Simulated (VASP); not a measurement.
Write the native input for VASP 6.6.1 that does the following.

* Task: single point
* Functional: PBE
* Dispersion: D3(BJ)
* Potentials or basis: VASP PAW PBE potentials, release 64 (B, As)
* Cutoff: 420 eV
* k mesh: 9 × 9 × 1
* Occupations: gaussian, width 0.05 eV
* Spin: no spin polarisation
* Dipole correction: yes
* Further INCAR settings: ALGO = Normal; EDIFF = 1e-06; NBANDS = 16; NELMDL = -8

The structure of BAs lies in POSCAR:

```
BAs
1.0
    3.3752581671      0.0000000000      0.0000000000
   -1.6876290836      2.9230593170      0.0000000000
    0.0000000000      0.0000000000     17.5000000000
B As
2 2
Direct
    0.3333333333      0.6666666667      0.2571428571
    0.3333333333      1.0000000000      0.4474285714
    0.6666666667      0.3333333333      0.2571428571
    0.6666666667      0.6666666667      0.4474285714
```

This cell differs from its parent crystal: layers slid over each other.

These files were run (other wordings do the same):

INCAR

```
SYSTEM = BAs
PREC = Accurate
ENCUT = 420
EDIFF = 1E-6
ISMEAR = 0
SIGMA = 0.05
LREAL = .FALSE.
LASPH = .TRUE.
NELM = 120
ALGO = Normal
ISIF = 2
LWAVE = .FALSE.
LCHARG = .FALSE.
LDIPOL = .TRUE.
IDIPOL = 3
DIPOL = 0.5 0.5 0.352
GGA = PE
IVDW = 12
NBANDS = 16
GGA_COMPAT = .FALSE.
NELMDL = -8
```

KPOINTS

```
regular mesh
0
G
  9 9 1
  0 0 0
```

Potentials or basis: VASP PAW PBE potentials, release 64 (B, As).

The run is started by

```bash
$ cat potpaw_PBE.64/B/POTCAR potpaw_PBE.64/As/POTCAR > POTCAR
$ mpirun -np 1 vasp_std > vasp.out
```

It gave:

```yaml
Largest_force: 0.321 eV/Å
Band_gap_on_the_k_mesh: 0.56 eV (least direct gap 0.65 eV)
Dispersion_energy_per_atom: -0.199 eV
```

Caveat: the cell differs from its parent crystal (layers slid over each other); semilocal functionals underestimate gaps, and a narrow one can read as zero.

Run time: 110 s on 1 thread of Intel Xeon 8481C, on a shared host, peak memory 0.26 GiB.
